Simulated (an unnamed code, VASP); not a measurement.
**Si4Se3 in VASP and in the unnamed code**

The input INCAR:

```
SYSTEM = Si4Se3
ALGO = Normal
EDIFF = 1E-7
EDIFFG = -0.08
ENCUT = 500
GGA = PE
GGA_COMPAT = .False.
IBRION = 2
ISIF = 3
ISMEAR = 0
LASPH = .True.
LCHARG = .False.
LREAL = .False.
LWAVE = .False.
NELM = 120
NELMIN = 4
NSW = 36
PREC = Accurate
SIGMA = 0.2
```

The input KPOINTS:

```
k-points
0
Gamma
  3 3 3
  0 0 0
```

The input POSCAR:

```
Si4Se3
1.0
    5.1463117900      0.0000000000      0.0000000000
    0.0000000000      5.1463117900      0.0000000000
    0.0000000000      0.0000000000      5.3265060600
Si Se
4 3
Direct
    0.2554910200      0.2554910200      0.2597206200
    0.7445089800      0.7445089800      0.2597206200
    0.7445089800      0.2554910200      0.7402793800
    0.2554910200      0.7445089800      0.7402793800
    0.0000000000      0.0000000000      0.0000000000
    0.0000000000      0.0000000000      0.5000000000
    0.5000000000      0.5000000000      0.0000000000
```

Input for the unnamed code:

```yaml
crystal:
  lattice:
    - [5.14631179, 0.0, 0.0]
    - [0.0, 5.14631179, 0.0]
    - [0.0, 0.0, 5.32650606]
  atoms:
    - { symbol: Si, position: [0.25549102, 0.25549102, 0.25972062] }
    - { symbol: Si, position: [0.74450898, 0.74450898, 0.25972062] }
    - { symbol: Si, position: [0.74450898, 0.25549102, 0.74027938] }
    - { symbol: Si, position: [0.25549102, 0.74450898, 0.74027938] }
    - { symbol: Se, position: [0.0, 0.0, 0.0] }
    - { symbol: Se, position: [0.0, 0.0, 0.5] }
    - { symbol: Se, position: [0.5, 0.5, 0.0] }
basis:
  ecutwfc: 420
kpoints:
  mp_grid: { grid: [3, 3, 3] }
hamiltonian:
  xc: pbe
scf:
  occupations: { method: gaussian, width: 0.2 }
  lower_state_search: "off"
output:
  forces: true
  stress: true
  eigenvalues: true
relax:
  adjacent_minimum: "off"
  f_tol: 0.08
  max_steps: 16
  cell: { stress_tol: 0.8 }
```

Change from the starting cell: species swapped into the Ti4H3 type (P-42m, No. 111).

Alike in both runs: task relaxation of cell and atoms; functional PBE; k mesh 3 × 3 × 3; occupations gaussian, width 0.2 eV; no spin polarisation.

|  | VASP | unnamed code |
| --- | --- | --- |
| version | VASP 6.6.1 | unnamed code |
| potentials or method | VASP PAW PBE potentials, release 64 (Si, Se), cutoff 500 eV | scalar-relativistic, plane waves, PAW |
| valence electrons in the cell | 34 | 64 |

|  | VASP | unnamed code | unnamed code less VASP |
| --- | --- | --- | --- |
| gap on the k mesh at the Fermi level, each at its own relaxed structure (eV) | none | none | - |
| relaxed volume (Å³/atom) | 24.09 | 24.07 | -0.018 |
| relaxed cell length with the largest relative difference (Å) | 7.517 | 7.555 | +0.0377 |

A gap of «none» marks a metal or a gap that the smearing closes. VASP's potentials hold 34 valence electrons a cell and the unnamed code's 64, so a difference there can come from the potentials and not from the codes.

The k mesh is coarse, so the values compare programs but aren't converged. Noted on VASP's run: the volume moved by over 15 %.

Time and hardware:

- unnamed code: 99 s of wall time on 1 thread of an Intel Xeon at 2.5 GHz (Skylake/Cascade Lake), started by `dft run input.yaml --threads 1 --pin off --max-ram 2560MiB --backend cpu --events-out ev --progress --plain --runs-dir out`.

Each run was timed once on a shared host, so it is rough. The unnamed code's time covers its whole relaxation, of 14 steps. The unnamed code was a development build. These times show the scale of the cost.
